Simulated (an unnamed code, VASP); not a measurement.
**Pt: VASP beside the unnamed code**

```
Pt
1.0
     2.75979    0.00000    0.00000
    -1.37990    2.39005    0.00000
     0.00000    0.00000    4.77883
Pt
2
Cartesian
  0.0000 1.5934 1.1947
  1.3799 0.7967 3.5841
```

Alike in both runs: functional PBE; k mesh 15 × 15 × 8; occupations fermi-dirac, width 0.05 eV; no spin polarisation.

The unnamed code relaxed the structure, and its values are those at the end. VASP's run is a single point on that final structure, the one shown.

|  | VASP | unnamed code |
| --- | --- | --- |
| version | VASP 6.6.1 | unnamed code |
| potentials or method | VASP PAW PBE potentials, release 64 (Pt) | PAW with the unnamed code's default frozen-core files, scalar-relativistic |
| plane-wave cutoff (eV) | 520 | 420 |
| valence electrons in the cell | 20 | 36 |

|  | VASP | unnamed code | unnamed code less VASP |
| --- | --- | --- | --- |
| pressure (GPa) | -0.5 | 0.0 | +0.49 |

VASP's potentials hold 20 valence electrons a cell and the unnamed code's 36, so a difference there can come from the potentials and not from the codes.

Spin-orbit coupling is off throughout.

How long it took:

- unnamed code: 15 s of wall time on 1 thread of an AMD EPYC 7R43 (Zen 3), started by `dft run input.yaml --threads 1 --pin off --max-ram 2048MiB --backend cpu --events-out ev --progress --plain --runs-dir out`.

Each run was timed once on a host shared with other jobs, which can slow it. The unnamed code's time covers its whole relaxation, of 6 steps. The unnamed code was a development build. These times show the scale of the cost.
